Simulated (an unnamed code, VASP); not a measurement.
One calculation of PdSeO, two programs

File INCAR:

```
SYSTEM = PdSeO
ALGO = Normal
DIPOL = 0.5 0.5 0.307
EDIFF = 1E-7
ENCUT = 520
GGA = PE
IDIPOL = 3
ISIF = 2
ISMEAR = -1
LASPH = .True.
LCHARG = .False.
LDIPOL = .True.
LREAL = .False.
LWAVE = .False.
NBANDS = 18
NELM = 60
PREC = Accurate
SIGMA = 0.02
```

Contents of KPOINTS:

```
k-points
0
Gamma
  12 12 1
  0 0 0
```

Contents of POSCAR:

```
PdSeO
1.0
    3.3791011233      0.0337910112      0.0000000000
   -1.6602866875      2.9094919092      0.0000000000
    0.0000000000      0.0000000000     29.3526821848
Pd O Se
1 1 1
Direct
    0.0014176578      0.0000271125      0.3116459537
    0.3359588419      0.6665796171      0.3434224031
    0.6626235003      0.3333932704      0.2647794387
```

Input for the unnamed code:

```yaml
crystal:
  lattice:
    - [3.3791011233, 0.0337910112, 0.0]
    - [-1.6602866875, 2.9094919092, 0.0]
    - [0.0, 0.0, 29.3526821848]
  atoms:
    - { symbol: Pd, position: [0.0014176578, 2.71125e-05, 0.3116459537] }
    - { symbol: O, position: [0.3359588419, 0.6665796171, 0.3434224031] }
    - { symbol: Se, position: [0.6626235003, 0.3333932704, 0.2647794387] }
  periodic: [true, true, false]
kpoints:
  mp_grid: { grid: [12, 12, 1] }
  band_path:
    path:
      - [0.0, 0.0, 0.0]
      - [0.5, 0.0, 0.0]
      - [0.3333333333, 0.3333333333, 0.0]
      - [0.135417, -0.270833, 0.0]
    npoints: 1
hamiltonian:
  xc: pbe
scf:
  occupations: { method: fermi_dirac, width: 0.02 }
  n_extra_bands: 4
output:
  forces: true
  stress: true
  eigenvalues: true
```

Change from the starting cell: shear_xy strain +2.0%.

Alike in both runs: task single point; functional PBE; k mesh 12 × 12 × 1; occupations fermi-dirac, width 0.02 eV; no spin polarisation.

|  | VASP | unnamed code |
| --- | --- | --- |
| version | VASP 6.6.1 | unnamed code |
| potentials or method | VASP PAW PBE potentials, release 64 (Pd, O, Se) | plane waves, PAW |
| plane-wave cutoff (eV) | 520 | 420 |
| valence electrons in the cell | 22 | 40 |

```csv
,VASP,unnamed code,unnamed code less VASP
rms of the force components (eV/Å),0.132,0.128,-0.0041
```

Atom by atom the forces differ by 0.011 eV/Å (rms over components). The functional is the same, so the differences come from potentials, cutoffs and numerics. VASP's potentials hold 22 valence electrons a cell and the unnamed code's 40, so a difference there can come from the potentials and not from the codes.

Time and hardware:

- unnamed code: 33 s of wall time on 4 threads of an Arm Neoverse N1, started by `dft run input.yaml --threads 4 --pin off --max-ram 5529MiB --backend cpu --events-out ev --progress --plain --runs-dir out`.

Each run was timed once on a host shared with other jobs, which can slow it. A run may also have computed things that aren't shown. The unnamed code was a development build. These times show the scale of the cost.
